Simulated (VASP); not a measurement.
# PC (P-3m1) in VASP: notebook

PC is run at these levels: PBE; tasks: single point, relaxation of cell and atoms.

Program: VASP 6.6.1. These are calculated values, not measurements. Logs are shortened: lines on timing, memory, paths and dates and some standing lists are left out, and cuts for length are marked.

### Step 1. The cell of the first run

Symmetry: P-3m1, No. 164, trigonal system. The conventional cell has a = 2.905 Å, b = 2.905 Å, c = 7.613 Å, α = 90.00°, β = 90.00°, γ = 120.00°. P (site symmetry 3m) has 3 C at 1.89 Å within 2.5 Å. Within 2.0 Å of C (site symmetry 3m) lie 1 C at 1.53 Å and 3 P at 1.89 Å.

### Step 2. Single point, PBE

Contents of INCAR:

```
ALGO = Normal
EDIFF = 1E-6
ENCUT = 600
GGA = PE
GGA_COMPAT = F
ISIF = 2
ISMEAR = 0
LASPH = T
LCHARG = F
LREAL = F
LWAVE = F
NBANDS = 17
NELM = 120
PREC = Accurate
SIGMA = 0.2
```

Contents of KPOINTS:

```
k-points
0
Gamma
  7 7 3
```

Contents of POSCAR:

```
PC
1.0
    2.9050941360      0.0000000028      0.0000000000
   -1.4525470704      2.5158853207      0.0000000000
    0.0000000000      0.0000000000      7.6132379401
P C
2 2
Direct
    0.6666666667      0.3333333333      0.7854480000
    0.3333333333      0.6666666667      0.2145520000
    0.0000000000      0.0000000000      0.1002079660
    0.0000000000      0.0000000000      0.8997920340
```

Potentials or basis: VASP PAW PBE potentials, release 64 (P, C).

Launch:

```sh
> cat potpaw_PBE.64/P/POTCAR potpaw_PBE.64/C/POTCAR > POTCAR
> mpirun -np 1 vasp_std > vasp.out
```

OUTCAR:

```text
EDIFF = 1E-6
   ENCUT = 600
   GGA = PE
   ISIF = 2
   ISMEAR = 0
   LASPH = T
   LREAL = F
   NELM = 120
   PREC = Accurate

 ion  position               nearest neighbor table
   1  0.667  0.333  0.785-   4 1.89   4 1.89   4 1.89
   2  0.333  0.667  0.215-   3 1.89   3 1.89   3 1.89
   3  0.000  0.000  0.100-   4 1.53   2 1.89   2 1.89   2 1.89
   4  0.000  0.000  0.900-   3 1.53   1 1.89   1 1.89   1 1.89

  LATTYP: Found a hexagonal cell.
 ALAT       =     2.9050941360
 C/A-ratio  =     2.6206510301

  Lattice vectors:

 A1 = (   2.9050941360,   0.0000000028,   0.0000000000)
 A2 = (  -1.4525470704,   2.5158853207,   0.0000000000)
 A3 = (   0.0000000000,   0.0000000000,   7.6132379401)

Analysis of symmetry for initial positions (statically):
=====================================================================
 Subroutine PRICEL returns:
 Original cell was already a primitive cell.

 Routine SETGRP: Setting up the symmetry group for a
 hexagonal supercell.

 Subroutine GETGRP returns: Found 12 space group operations
 (whereof 12 operations were pure point group operations)
 out of a pool of 24 trial point group operations.

The static configuration has the point symmetry D_3d.

Analysis of symmetry for dynamics (positions and initial velocities):
=====================================================================
 Subroutine PRICEL returns:
 Original cell was already a primitive cell.

 Routine SETGRP: Setting up the symmetry group for a
 hexagonal supercell.

 Subroutine GETGRP returns: Found 12 space group operations
 (whereof 12 operations were pure point group operations)
 out of a pool of 24 trial point group operations.

The dynamic configuration has the point symmetry D_3d.

 Subroutine INISYM returns: Found 12 space group operations
 (whereof 12 operations are pure point group operations),
 and found     1 'primitive' translations

----------------------------------------------------------------------------------------

                                     Primitive cell

  volume of cell :      55.6443

  direct lattice vectors                    reciprocal lattice vectors
     2.905094136  0.000000003  0.000000000     0.344222925  0.198737199  0.000000000
    -1.452547070  2.515885321  0.000000000    -0.000000000  0.397474396  0.000000000
     0.000000000  0.000000000  7.613237940     0.000000000  0.000000000  0.131350157

  length of vectors
     2.905094136  2.905094136  7.613237940     0.397474396  0.397474396  0.131350157

  position of ions in fractional coordinates (direct lattice)
     0.666666667  0.333333333  0.785448000
     0.333333333  0.666666667  0.214552000
     0.000000000  0.000000000  0.100207966
     0.000000000  0.000000000  0.899792034

  ion indices of the primitive-cell ions
   primitive index   ion index
                 1           1
                 2           2
                 3           3
                 4           4

----------------------------------------------------------------------------------------

 KPOINTS: k-points

Automatic generation of k-mesh.
 Grid dimensions read from file:
 generate k-points for:    7    7    3

 Generating k-lattice:

  Cartesian coordinates                     Fractional coordinates (reciprocal lattice)
     0.049174704  0.028391028  0.000000000     0.142857143  0.000000000  0.000000000
    -0.000000000  0.056782057  0.000000000     0.000000000  0.142857143  0.000000000
     0.000000000  0.000000000  0.043783386     0.000000000  0.000000000  0.333333333

  Length of vectors
     0.056782057  0.056782057  0.043783386

  Shift w.r.t. Gamma in fractional coordinates (k-lattice)
     0.000000000  0.000000000  0.000000000

 Subroutine IBZKPT returns following result:
 ===========================================

 Found     20 irreducible k-points:

 Following reciprocal coordinates:
            Coordinates               Weight
  0.000000  0.000000  0.000000      1.000000
  0.142857  0.000000  0.000000      6.000000
  0.285714  0.000000  0.000000      6.000000
  0.428571  0.000000  0.000000      6.000000
  0.142857  0.142857  0.000000      6.000000
  0.285714  0.142857  0.000000     12.000000
[... 12 lines left out ...]
  0.428571  0.142857  0.333333     12.000000
  0.285714  0.285714  0.333333     12.000000
   k-points           NKPTS =     20   k-points in BZ     NKDIM =     20   number of bands    NBANDS=     17
   number of dos      NEDOS =    301   number of ions     NIONS =      4
   total plane-waves  NPLWV =  36864
   dimension x,y,z NGX =    24 NGY =   24 NGZ =   64
   dimension x,y,z NGXF=    48 NGYF=   48 NGZF=  128
   ions per type =               2   2
   NGX,Y,Z   is equivalent  to a cutoff of  13.73, 13.73, 13.98 a.u.
   NGXF,Y,Z  is equivalent  to a cutoff of  27.47, 27.47, 27.95 a.u.
 SYSTEM =  unknown system
   PREC   = accura    normal or accurate (medium, high low for compatibility)
   ISTART =      0    job   : 0-new  1-cont  2-samecut
   ICHARG =      2    charge: 1-file 2-atom 10-const
   ISPIN  =      1    spin polarized calculation?
   LNONCOLLINEAR =      F non collinear calculations
   LSORBIT =      F    spin-orbit coupling
   LASPH  =      T    aspherical Exc in radial PAW
   ENCUT  =  600.0 eV  44.10 Ry    6.64 a.u.   5.80  5.80 15.21*2*pi/ulx,y,z
   NELM   =    120;   NELMIN=  2; NELMDL= -5     # of ELM steps
   EDIFF  = 0.1E-05   stopping-criterion for ELM
   LREAL  =      F    real-space projection
   EDIFFG = 0.1E-04   stopping-criterion for IOM
   NSW    =      0    number of steps for IOM
   IBRION =     -1    ionic relax: 0-MD 1-quasi-New 2-CG
   NFREE  =      0    steps in history (QN), initial steepest desc. (CG)
   ISIF   =      2    stress and relaxation
   ISYM   =      2    0-nonsym 1-usesym 2-fastsym
   POTIM  = 0.5000    time-step for ionic-motion
   TEBEG  =    0.0;   TEEND  =   0.0 temperature during run
   PSTRESS=    0.0 pullay stress
   NELECT =      18.0000    total number of electrons
   NUPDOWN=      -1.0000    fix difference up-down
   EMIN   =  10.00;   EMAX   =-10.00  energy-range for DOS
   EFERMI =   0.00;   METHOD = LEGACY
   ISMEAR =     0;   SIGMA  =   0.20  broadening in eV -4-tet -1-fermi 0-gaus
   EFERMI_NEDOS =   21; number of points for ismear=-14 and -15
   IALGO  =     38    algorithm
   IMIX   =      4    mixing-type and parameters
     AMIX     =   0.40;   BMIX     =  1.00
     AMIX_MAG =   1.60;   BMIX_MAG =  1.00
  volume/ion in A,a.u.               =      13.91        93.88
  Fermi-wavevector in a.u.,A,eV,Ry     =   1.123808  2.123689 17.183407  1.262945
  Thomas-Fermi vector in A             =   2.260476
   LORBIT       =      0    0 simple, 1 ext, 2 COOP (PROOUT), +10 PAW based schemes
   GGA     = PE    functional components
   LHFCALC =     F    Hartree Fock is set to
   AEXX    =    0.0000 exact exchange contribution
   IVDW    =     0    specifies the selected vdW correction
   LEPSILON=     F    determine dielectric tensor
   LRPA    =     F    only Hartree local field effects (RPA)
 non-spin polarized calculation
 Gauss-broadening in eV      SIGMA  =   0.20
  energy-cutoff  :      600.00
  volume of cell :       55.64
 maximum number of plane-waves:      1874
 NGX is ok and might be reduce to    24

 number of electron      18.0000000 magnetization

 Free energy of the ion-electron system (eV)
  ---------------------------------------------------
  ext. energy  EPLUGINS =         0.00000000
  ---------------------------------------------------
  free energy    TOTEN  =       -27.80836449 eV

  energy without entropy =      -27.80836449  energy(sigma->0) =      -27.80836449

 E-fermi :   5.8834     XC(G=0):  -9.7234

 val. band max:        4.9639642479   @ k =   0.0000   0.0000   0.0000
 cond. band min:       6.9530821022   @ k =   0.4286   0.0000   0.3333
 fundamental gap:      1.9891178543
 Fermi energy:         5.8833966459

 k-point     1 :       0.0000    0.0000    0.0000
  band No.  band energies     occupation
      1     -12.8782      2.00000
      2     -10.5919      2.00000
      3      -4.9380      2.00000
      4       1.3085      2.00000
      5       2.5253      2.00000
      6       2.5253      2.00000
[... 9 lines left out ...]
     16      12.1625      0.00000
     17      15.1976      0.00000

 k-point     2 :       0.1429    0.0000    0.0000
  band No.  band energies     occupation
      1     -12.4948      2.00000
      2     -10.1855      2.00000
      3      -4.6701      2.00000
      4       0.7662      2.00000
      5       1.5462      2.00000
      6       1.9891      2.00000
[... 9 lines left out ...]
     16      12.5505      0.00000
     17      14.9439      0.00000

 k-point     3 :       0.2857    0.0000    0.0000
  band No.  band energies     occupation
      1     -11.3859      2.00000
      2      -8.9953      2.00000
      3      -4.3045      2.00000
      4      -1.9056      2.00000
      5      -0.6335      2.00000
      6       1.0652      2.00000
[... 9 lines left out ...]
     16      13.6637      0.00000
     17      15.1118      0.00000

 k-point     4 :       0.4286    0.0000    0.0000
  band No.  band energies     occupation
      1      -9.8354      2.00000
      2      -7.3109      2.00000
      3      -5.6535      2.00000
      4      -3.9180      2.00000
      5      -1.9183      2.00000
      6       0.4822      2.00000
[... 9 lines left out ...]
     16      13.8875      0.00000
     17      16.2937      0.00000
[... 263 lines left out ...]
      1     -10.3662      2.00000
      2      -7.8722      2.00000
      3      -4.7915      2.00000
      4      -2.6176      2.00000
      5      -1.7720      2.00000
      6      -0.4294      2.00000
[... 9 lines left out ...]
     16      13.8653      0.00000
     17      14.8666      0.00000

 k-point    19 :       0.4286    0.1429    0.3333
  band No.  band energies     occupation
      1      -9.2214      2.00000
      2      -6.7428      2.00000
      3      -5.4830      2.00000
      4      -4.7509      2.00000
      5      -1.7451      2.00000
      6      -0.7746      2.00000
[... 9 lines left out ...]
     16      14.8657      0.00000
     17      16.2153      0.00000

 k-point    20 :       0.2857    0.2857    0.3333
  band No.  band energies     occupation
      1      -9.0752      2.00000
      2      -6.2139      2.00000
      3      -5.5021      2.00000
      4      -4.3181      2.00000
      5      -1.8944      2.00000
      6      -1.3083      2.00000
[... 9 lines left out ...]
     16      15.3286      0.00000
     17      15.4759      0.00000

------------------------ aborting loop because EDIFF is reached ----------------------------------------

  FORCE on cell =-STRESS in cart. coord.  units (eV):
  Direction    XX          YY          ZZ          XY          YZ          ZX
  --------------------------------------------------------------------------------------
  -------------------------------------------------------------------------------------
  Total       -0.1782335     -0.1782335     -0.2532351     -0.0000000     -0.0000000      0.0000000
  in kB       -5.1319158     -5.1319158     -7.2914513     -0.0000000     -0.0000000      0.0000000
  external PRESSURE =      -5.8517609 kB  Pullay stress =       0.0000000 kB

 VOLUME and BASIS-vectors are now :
 -----------------------------------------------------------------------------
  energy-cutoff  :      600.00
  volume of cell :       55.64
      direct lattice vectors                 reciprocal lattice vectors
     2.905094136  0.000000003  0.000000000     0.344222925  0.198737199  0.000000000
    -1.452547070  2.515885321  0.000000000    -0.000000000  0.397474396  0.000000000
     0.000000000  0.000000000  7.613237940     0.000000000  0.000000000  0.131350157

 POSITION                                       TOTAL-FORCE (eV/Angst)
 -----------------------------------------------------------------------------------
      1.45255      0.83863      5.97980         0.000000      0.000000      0.139109
     -0.00000      1.67726      1.63344        -0.000000     -0.000000     -0.139109
      0.00000      0.00000      0.76291         0.000000      0.000000      0.078947
      0.00000      0.00000      6.85033         0.000000      0.000000     -0.078947
 -----------------------------------------------------------------------------------
    total drift:                               -0.000000      0.000000      0.000000

  FREE ENERGIE OF THE ION-ELECTRON SYSTEM (eV)
  ---------------------------------------------------
  free  energy   TOTEN  =       -27.8083644933 eV

  energy  without entropy=      -27.8083644933  energy(sigma->0) =      -27.80836449
```

Run time: 23 s. Hardware: 1 thread of Intel Xeon (Emerald Rapids), shared host; peak memory 0.18 GiB.

Results:

```yaml
Free_energy: -27.8084 eV
Pressure: -0.6 GPa
Largest_force: 0.139 eV/Å
Band_gap_on_the_k_mesh: 1.99 eV (least direct gap 2.69 eV)
```

Forces on the atoms (eV/Å):
```
P    0.000  0.000  0.139
P    0.000  0.000 -0.139
C    0.000  0.000  0.079
C    0.000  0.000 -0.079
```

Stress tensor (GPa, compression positive):
```
-0.51  0.00  0.00
 0.00 -0.51  0.00
 0.00  0.00 -0.73
```

Levels at points of the mesh, in eV from the valence-band top:
| k point | band 5 | band 6 | band 7 | band 8 | band 9 | band 10 | band 11 | band 12 | band 13 | band 14 |
| --- | --- | --- | --- | --- | --- | --- | --- | --- | --- | --- |
| (0.00, 0.00, 0.00) | -2.44 | -2.44 | -1.74 | 0.00 | 0.00 | 4.65 | 5.58 | 5.58 | 5.68 | 5.74 |

Caveat: this functional lacks dispersion, which binds layers or chains, so the pressure and a relaxed spacing across them are unreliable. A k mesh can miss the band edges.

(Part 1 of 2 ends here.)
